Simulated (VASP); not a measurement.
# ZnBr2 (C2/m) in VASP: a series of runs

ZnBr2 is run at these levels: LDA; tasks: single point.

All numbers are computed with VASP 6.6.1; they aren't measurements. Logs are shortened: lines on timing, memory, paths and dates and some standing lists are left out, and cuts for length are marked.

### Step 1. The cell of the first run

The structure is monoclinic, space group C2/m (No. 12). The conventional cell has a = 6.321 Å, b = 4.281 Å, c = 7.066 Å, α = 90.00°, β = 100.11°, γ = 90.00°. Zn (site symmetry 2/m) has 6 Br at 2.42 to 2.86 Å within 3.2 Å. Br (site symmetry m) has 3 Zn at 2.42 to 2.86 Å within 3.2 Å.

### Step 2. Single point, LDA

Contents of INCAR:

```
PREC = Accurate
ENCUT = 500
EDIFF = 1E-6
ISMEAR = 0
SIGMA = 0.01
LREAL = F
LASPH = T
NELM = 120
ALGO = Normal
ISIF = 2
LWAVE = F
LCHARG = T
LELF = T
LVHAR = T
NBANDS = 20
GGA_COMPAT = F
```

Contents of KPOINTS:

```
regular mesh
0
Gamma
  2 2 1
```

Contents of POSCAR:

```
ZnBr2
1.0
    3.1604700000     -2.1405320000      0.0000000000
    3.1604700000      2.1405320000      0.0000000000
   -1.2406700000      0.0000000000      6.9558430000
Zn Br
1 2
Direct
    0.0000000000      0.0000000000      0.0000000000
    0.2666130000      0.2666130000      0.7916030000
    0.7333870000      0.7333870000      0.2083970000
```

Potentials or basis: VASP PAW LDA potentials, release 64 (Zn, Br).

Started as:

```
> cat potpaw_LDA.64/Zn/POTCAR potpaw_LDA.64/Br/POTCAR > POTCAR
> mpirun -np 1 vasp_std > vasp.out
```

OUTCAR:

```text
PREC = Accurate
   ENCUT = 500
   EDIFF = 1E-6
   ISMEAR = 0
   LREAL = F
   LASPH = T
   NELM = 120
   ISIF = 2

 ion  position               nearest neighbor table
   1  0.000  0.000  0.000-   2 2.42   3 2.42   3 2.86   3 2.86   2 2.86   2 2.86
   2  0.267  0.267  0.792-   1 2.42   1 2.86   1 2.86
   3  0.733  0.733  0.208-   1 2.42   1 2.86   1 2.86

  LATTYP: Found a base centered monoclinic cell.
 ALAT       =     6.3209400000
 B/A-ratio  =     0.6772828092
 C/A-ratio  =     1.1178119037
 COS(beta)  =    -0.1755924679

  Lattice vectors:

 A1 = (   3.1604700000,  -2.1405320000,   0.0000000000)
 A2 = (   3.1604700000,   2.1405320000,   0.0000000000)
 A3 = (  -1.2406700000,   0.0000000000,   6.9558430000)

Analysis of symmetry for initial positions (statically):
=====================================================================
 Subroutine PRICEL returns:
 Original cell was already a primitive cell.

 Routine SETGRP: Setting up the symmetry group for a
 base centered monoclinic supercell.

 Subroutine GETGRP returns: Found  4 space group operations
 (whereof  4 operations were pure point group operations)
 out of a pool of  4 trial point group operations.

The static configuration has the point symmetry C_2h.

Analysis of symmetry for dynamics (positions and initial velocities):
=====================================================================
 Subroutine PRICEL returns:
 Original cell was already a primitive cell.

 Routine SETGRP: Setting up the symmetry group for a
 base centered monoclinic supercell.

 Subroutine GETGRP returns: Found  4 space group operations
 (whereof  4 operations were pure point group operations)
 out of a pool of  4 trial point group operations.

The dynamic configuration has the point symmetry C_2h.

 Subroutine INISYM returns: Found  4 space group operations
 (whereof  4 operations are pure point group operations),
 and found     1 'primitive' translations

----------------------------------------------------------------------------------------

                                     Primitive cell

  volume of cell :      94.1138

[... 61 lines left out ...]
   ICHARG =      2    charge: 1-file 2-atom 10-const
   ISPIN  =      1    spin polarized calculation?
   LNONCOLLINEAR =      F non collinear calculations
   LSORBIT =      F    spin-orbit coupling
   LASPH  =      T    aspherical Exc in radial PAW
   ENCUT  =  500.0 eV  36.75 Ry    6.06 a.u.   6.96  6.96 12.88*2*pi/ulx,y,z
   NELM   =    120;   NELMIN=  2; NELMDL= -5     # of ELM steps
   EDIFF  = 0.1E-05   stopping-criterion for ELM
   LREAL  =      F    real-space projection
   EDIFFG = 0.1E-04   stopping-criterion for IOM
   NSW    =      0    number of steps for IOM
   IBRION =     -1    ionic relax: 0-MD 1-quasi-New 2-CG
   NFREE  =      0    steps in history (QN), initial steepest desc. (CG)
   ISIF   =      2    stress and relaxation
   ISYM   =      2    0-nonsym 1-usesym 2-fastsym
   POTIM  = 0.5000    time-step for ionic-motion
   TEBEG  =    0.0;   TEEND  =   0.0 temperature during run
   PSTRESS=    0.0 pullay stress
   NELECT =      26.0000    total number of electrons
   NUPDOWN=      -1.0000    fix difference up-down
   EMIN   =  10.00;   EMAX   =-10.00  energy-range for DOS
   EFERMI =   0.00;   METHOD = LEGACY
   ISMEAR =     0;   SIGMA  =   0.01  broadening in eV -4-tet -1-fermi 0-gaus
   EFERMI_NEDOS =   21; number of points for ismear=-14 and -15
   IALGO  =     38    algorithm
   IMIX   =      4    mixing-type and parameters
     AMIX     =   0.40;   BMIX     =  1.00
     AMIX_MAG =   1.60;   BMIX_MAG =  1.00
  volume/ion in A,a.u.               =      31.37       211.70
  Fermi-wavevector in a.u.,A,eV,Ry     =   1.066223  2.014870 15.467544  1.136832
  Thomas-Fermi vector in A             =   2.201801
   LORBIT       =      0    0 simple, 1 ext, 2 COOP (PROOUT), +10 PAW based schemes
   GGA     = CA    functional components
   LHFCALC =     F    Hartree Fock is set to
   AEXX    =    0.0000 exact exchange contribution
   IVDW    =     0    specifies the selected vdW correction
   LEPSILON=     F    determine dielectric tensor
   LRPA    =     F    only Hartree local field effects (RPA)
 non-spin polarized calculation
 Gauss-broadening in eV      SIGMA  =   0.01
  energy-cutoff  :      500.00
  volume of cell :       94.11
 maximum number of plane-waves:      2390
 NGX is ok and might be reduce to    28
   NGX = 13   NGY = 13   NGZ = 25

 number of electron      26.0000002 magnetization

 Free energy of the ion-electron system (eV)
  ---------------------------------------------------
  ext. energy  EPLUGINS =         0.00000000
  ---------------------------------------------------
  free energy    TOTEN  =        -7.45541203 eV

  energy without entropy =       -7.45541203  energy(sigma->0) =       -7.45541203

 E-fermi :  -1.1540     XC(G=0):  -8.2259

 val. band max:       -1.2081205431   @ k =   0.0000   0.0000   0.0000
 cond. band min:       1.6482126906   @ k =   0.0000   0.0000   0.0000
 fundamental gap:      2.8563332337
 Fermi energy:        -1.1540166676

 k-point     1 :       0.0000    0.0000    0.0000
  band No.  band energies     occupation
      1     -15.0487      2.00000
      2     -14.3999      2.00000
      3      -7.0525      2.00000
      4      -6.9508      2.00000
      5      -6.9102      2.00000
      6      -6.7635      2.00000
[... 58 lines left out ...]
     19       8.7923      0.00000
     20      10.7978      0.00000

------------------------ aborting loop because EDIFF is reached ----------------------------------------

  FORCE on cell =-STRESS in cart. coord.  units (eV):
  Direction    XX          YY          ZZ          XY          YZ          ZX
  --------------------------------------------------------------------------------------
  -------------------------------------------------------------------------------------
  Total        0.3550835     -0.1943464     -2.0426792      0.0000000      0.0000000      0.6018429
  in kB        6.0448827     -3.3085209    -34.7742347      0.0000000      0.0000000     10.2456747
  external PRESSURE =     -10.6792910 kB  Pullay stress =       0.0000000 kB

 VOLUME and BASIS-vectors are now :
 -----------------------------------------------------------------------------
  energy-cutoff  :      500.00
  volume of cell :       94.11
      direct lattice vectors                 reciprocal lattice vectors
     3.160470000 -2.140532000  0.000000000     0.158204318 -0.233586791  0.028217910
     3.160470000  2.140532000  0.000000000     0.158204318  0.233586791  0.028217910
    -1.240670000  0.000000000  6.955843000     0.000000000  0.000000000  0.143764027

 POSITION                                       TOTAL-FORCE (eV/Angst)
 -----------------------------------------------------------------------------------
      0.00000      0.00000      0.00000        -0.000000      0.000000      0.000000
      0.70313      0.00000      5.50627        -0.242829      0.000000      0.510437
      4.37714      0.00000      1.44958         0.242829      0.000000     -0.510437
 -----------------------------------------------------------------------------------
    total drift:                                0.000000      0.000000     -0.000000

  FREE ENERGIE OF THE ION-ELECTRON SYSTEM (eV)
  ---------------------------------------------------
  free  energy   TOTEN  =        -7.4554120250 eV

  energy  without entropy=       -7.4554120250  energy(sigma->0) =       -7.45541203
```

OSZICAR:

```text
N       E                     dE             d eps       ncg     rms          rms(c)
DAV:   1     0.171113405298E+03    0.17111E+03   -0.11404E+04   120   0.122E+03
DAV:   2     0.888005614791E+01   -0.16223E+03   -0.15484E+03   144   0.261E+02
DAV:   3    -0.772651895429E+01   -0.16607E+02   -0.16525E+02   140   0.876E+01
DAV:   4    -0.801267467058E+01   -0.28616E+00   -0.28591E+00   152   0.129E+01
DAV:   5    -0.801486045634E+01   -0.21858E-02   -0.21857E-02   136   0.103E+00    0.548E+00
DAV:   6    -0.751754433303E+01    0.49732E+00   -0.89633E-01   140   0.226E+01    0.425E+00
DAV:   7    -0.746177371385E+01    0.55771E-01   -0.26737E-01   140   0.374E+00    0.172E+00
DAV:   8    -0.745590187507E+01    0.58718E-02   -0.13281E-02   128   0.934E-01    0.372E-01
DAV:   9    -0.745537615786E+01    0.52572E-03   -0.17271E-03   152   0.527E-01    0.598E-02
DAV:  10    -0.745539982133E+01   -0.23663E-04   -0.25675E-04   132   0.143E-01    0.447E-02
DAV:  11    -0.745541163256E+01   -0.11811E-04   -0.28201E-05   128   0.422E-02    0.791E-03
DAV:  12    -0.745541202505E+01   -0.39249E-06   -0.45460E-06   136   0.278E-02
   1 F= -.74554120E+01 E0= -.74554120E+01  d E =-.334792E-15
```

stdout:

```text
POSCAR found type information on POSCAR ZnBr
 POSCAR found :  2 types and       3 ions
 scaLAPACK will be used
 LDA part: xc-table for (Slater(with rela. corr.)+CA(PZ))
 , standard interpolation
 POSCAR, INCAR and KPOINTS ok, starting setup
 FFT: planning ... GRIDC
 FFT: planning ... GRID_SOFT
 FFT: planning ... GRID
 WAVECAR not read
 entering main loop
```

It took 5.3 s on 1 thread of Intel Xeon (Emerald Rapids), shared host; peak memory 0.16 GiB.

Results:

- Free energy: -7.4554 eV
- Pressure: -1.1 GPa
- Largest force: 0.565 eV/Å
- Band gap on the k mesh: 2.86 eV

Forces on the atoms (eV/Å):
```
Zn   0.000  0.000  0.000
Br  -0.243  0.000  0.510
Br   0.243  0.000 -0.510
```

Levels at points of the mesh, in eV from the valence-band top:
```csv
k point,band 9,band 10,band 11,band 12,band 13,band 14,band 15,band 16,band 17,band 18
"(0.00, 0.00, 0.00)",-0.86,-0.39,-0.18,-0.06,0.00,2.86,4.86,6.35,8.06,9.02
"(0.50, 0.00, 0.00)",-2.90,-1.80,-0.76,-0.55,0.00,3.70,6.22,7.91,8.43,8.48
"(0.50, 0.50, 0.00)",-2.97,-2.00,-1.37,-0.52,-0.20,3.10,5.37,7.20,7.44,9.35
```

Caveat: the k points lie up to 0.90 Å⁻¹ apart. A k mesh can miss the band edges.

### Step 3. Single point, LDA

Contents of INCAR:

```
  PREC = Accurate
  ENCUT = 500
  EDIFF = 1E-6
  ISMEAR = 0
  SIGMA = 0.01
  LREAL = False
  LASPH = True
  NELM = 120
  ALGO = Normal
  ISIF = 2
  LWAVE = False
  LCHARG = True
  GGA = CA
  LELF = True
  LVHAR = True
  NBANDS = 20
  GGA_COMPAT = False
```

Contents of KPOINTS:

```
regular mesh
0
Gamma
  6 6 4
```

POSCAR is that of step 2.

Potentials or basis: VASP PAW LDA potentials, release 64 (Zn, Br).

Started as:

```
> cat potpaw_LDA.64/Zn/POTCAR potpaw_LDA.64/Br/POTCAR > POTCAR
> mpirun -np 1 vasp_std > vasp.out
```

Run time: 79 s. Hardware: 1 thread of Intel Xeon 8481C, shared host; peak memory 0.21 GiB.

The run converged. Its results:

| Quantity | Value |
| --- | --- |
| Free energy | -8.2336 eV |
| Pressure | -3.6 GPa |
| Largest force | 0.390 eV/Å |
| Band gap on the k mesh | 2.90 eV (least direct gap 2.96 eV) |

Forces in eV/Å, atoms in the order of the input:
```
Zn   0.000  0.000  0.000
Br  -0.109  0.000  0.374
Br   0.109  0.000 -0.374
```

Stress tensor (GPa, compression positive):
```
-3.79  0.00  0.53
 0.00 -4.56  0.00
 0.53  0.00 -2.49
```

Levels at points of the mesh, in eV from the valence-band top:
```
           k point  band 11  band 12  band 13  band 14  band 15  band 16
(0.00, 0.00, 0.00)    -0.24    -0.11    -0.07     2.90     4.91     6.41
(0.50, 0.00, 0.00)    -0.81    -0.59    -0.05     3.73     6.26     7.95
(0.50, 0.50, 0.00)    -1.41    -0.57    -0.23     3.14     5.42     7.24
(0.00, 0.00, 0.50)    -0.32    -0.28    -0.08     3.59     4.92     6.44
(0.50, 0.00, 0.50)    -0.72    -0.34     0.00     3.44     5.83     7.61
(0.50, 0.50, 0.50)    -1.42    -0.64    -0.46     3.35     5.82     7.82
```

Caveat: the cell stands under tension.
